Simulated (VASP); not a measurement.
Runs of VASP 6.6.1 on Hg. The structure is that of space group Im-3m (No. 229), or close to it. The cells are those of the table. 

```tsv
task	cell	smearing	gap on the mesh (eV)	pressure (GPa)
single point	a = 3.370 Å, angles 109.5°, 1 atom	methfessel-paxton 0.2 eV	none	0.1
electric field gradients	a = 3.326 Å, angles 110.0, 110.0, 108.4°, 1 atom	fermi-dirac 0.05 eV	none	(a)
single point	a = 3.370 Å, angles 109.5°, 1 atom	fermi-dirac 0.15 eV	none	0.0
electric field gradients	a = 3.326, b = 3.326, c = 3.415 Å, angles 109.5, 109.5, 108.4°, 1 atom	fermi-dirac 0.05 eV	none	0.1
```

Alike in all rows: level PBE; potentials or basis VASP PAW PBE potentials, release 64 (Hg); no spin polarisation; k mesh 16 × 16 × 16; cutoff (eV) 520.

Q: Fill in the values left out.

A: (a) 0.4.

Caveats: spin-orbit coupling is left out, which moves the levels of the heavy elements.

A k mesh can miss the band edges, and the runs leave out spin-orbit coupling on Hg.

A gap of «none» marks levels without a gap at the run's occupations.

Timing: 4 timed runs behind this took 16 to 90 s of wall time each, on one MPI rank of Intel Xeon 6975P-C (Granite Rapids). Launch command: `mpirun -np 1 vasp_std > vasp.out`. The hosts were shared with other jobs, which can slow a run.
